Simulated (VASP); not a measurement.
Here is a VASP 6.6.1 calculation.

File INCAR:

```
  ALGO = All
  EDIFF = 1E-6
  ENCUT = 550
  GGA = PE
  GGA_COMPAT = False
  ISEARCH = 1
  ISIF = 2
  ISMEAR = 0
  KPAR = 4
  LASPH = True
  LCHARG = True
  LREAL = False
  LVHAR = True
  LWAVE = False
  NBANDS = 58
  NELM = 300
  PREC = Accurate
  SIGMA = 0.1
```

File KPOINTS:

```
k-points
0
Gamma
  7 6 8
```

POSCAR

```
Ti
1.0
    5.2931304610      0.0000000000      0.0000000000
    0.0000000000      5.6802178820      0.0000000000
    0.0000000000      0.0000000000      4.6249211567
Ti
8
Direct
    0.6550886009      0.5000000000      0.2500000000
    0.1550886009      0.2500000000      0.2500000000
    0.6550886009      0.0000000000      0.2500000000
    0.1550886009      0.7500000000      0.2500000000
    0.3449113991      0.5000000000      0.7500000000
    0.8449113991      0.2500000000      0.7500000000
    0.3449113991      0.0000000000      0.7500000000
    0.8449113991      0.7500000000      0.7500000000
```

Potentials or basis: VASP PAW PBE potentials, release 64 (Ti_sv).

Launch:

```sh
$ cat potpaw_PBE.64/Ti_sv/POTCAR > POTCAR
$ mpirun -np 4 vasp_std > vasp.out
```

Estimate the band gap on the k mesh.

zero (bands 48 and 49 overlap by 0.50 eV).

What does it give for the pressure?

-0.2 GPa.

Stress tensor (GPa, compression positive):
```
-3.67  0.00  0.00
 0.00  3.30  0.00
 0.00  0.00 -0.23
```

Caveat: the stress differs along the axes, from -4 to 3 GPa.

Run time: the PBE single point behind this (8 atoms in its input) took 4.2 min of wall time on 4 MPI ranks of Intel Xeon Platinum 8375C (Ice Lake). The host was shared, so the time is rough.
